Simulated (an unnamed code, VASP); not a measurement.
## Two plane-wave programs on Zn5O

```
CELL_PARAMETERS angstrom
4.98984 0.00000 0.00000
-2.49492 4.32133 0.00000
0.00000 0.00000 6.19867
ATOMIC_POSITIONS crystal
Zn 0.00000 0.00000 0.90269
Zn 0.50000 0.00000 0.69169
Zn 0.00000 0.50000 0.69169
Zn 0.50000 0.50000 0.69169
Zn 0.00000 0.00000 0.48077
O 0.00000 0.00000 0.19169
```

Alike in both runs: functional PBE; k mesh 6 × 6 × 4; occupations gaussian, width 0.1 eV; no spin polarisation.

The unnamed code relaxed the structure, and its values are those at the end. VASP's run is a single point on that final structure, the one shown.

|  | VASP | unnamed code |
| --- | --- | --- |
| version | VASP 6.6.1 | unnamed code |
| potentials or method | VASP PAW PBE potentials, release 64 (Zn, O) | scalar-relativistic, plane waves, PAW |
| plane-wave cutoff (eV) | 520 | 420 |
| valence electrons in the cell | 66 | 66 |

|  | VASP | unnamed code | unnamed code less VASP |
| --- | --- | --- | --- |
| gap on the k mesh at the Fermi level (eV) | none | none | - |
| pressure (GPa) | 0.3 | 0.0 | -0.37 |
| rms of the force components (eV/Å) | 0.047 | 0.005 | -0.0429 |

A gap of «none» marks a metal or a gap that the smearing closes. With one functional, cell and mesh, what is left measures potentials, basis and numerics.

Time and hardware:

|  | unnamed code | VASP |
| --- | --- | --- |
| wall time | 213 s | not given |
| run on | 1 thread | 1 core |
| processor | Intel Xeon at 2.5 GHz (Skylake/Cascade Lake) | Intel Xeon 6975P-C (Granite Rapids) |
| launch command | `dft run input.yaml --threads 1 --pin off --max-ram 2560MiB --backend cpu --events-out ev --progress --plain --runs-dir out` | `mpirun -np 1 vasp_std > vasp.out` |

Each run was timed once on a shared host, so it is rough. The unnamed code's time covers its whole relaxation, of 12 steps. The unnamed code was a development build.
